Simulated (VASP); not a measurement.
A run of VASP 6.6.1:

Contents of INCAR:

```
SYSTEM = TePd
PREC = Accurate ; ENCUT = 500
EDIFF = 1E-6 ; ISMEAR = -1
SIGMA = 0.05 ; LREAL = .FALSE.
LASPH = .TRUE. ; NELM = 120
ALGO = Normal ; ISIF = 2
LWAVE = .FALSE. ; LCHARG = .FALSE.
GGA = PS ; NBANDS = 24
GGA_COMPAT = .FALSE.
```

KPOINTS

```
regular mesh
0
G
  6 6 4
  0 0 0
```

The input POSCAR:

```
TePd
1.0
    4.1787514188      0.0000000000      0.0000000000
   -2.0893757094      3.6189048848      0.0000000000
    0.0000000000      0.0000000000      5.6381362459
Te Pd
2 2
Direct
    0.3333333333      0.6666666667      0.2500000000
    0.6666666667      0.3333333333      0.7500000000
    0.0000000000      0.0000000000      0.0000000000
    0.0000000000      0.0000000000      0.5000000000
```

Potentials or basis: VASP PAW PBE potentials, release 64 (Te, Pd).

The run is started by

```sh
$ cat potpaw_PBE.64/Te/POTCAR potpaw_PBE.64/Pd/POTCAR > POTCAR
$ mpirun -np 1 vasp_std > vasp.out
```

Hardware: 1 thread of Intel(R) Xeon(R) Processor (Emerald Rapids), on a shared host.

Question: How long does it take, and how much memory?

Answer: Wall time 52 s on 1 thread of Intel(R) Xeon(R) Processor (Emerald Rapids) (shared host), peak memory 0.2 GiB. Counts: scf iterations 15, k points 21.
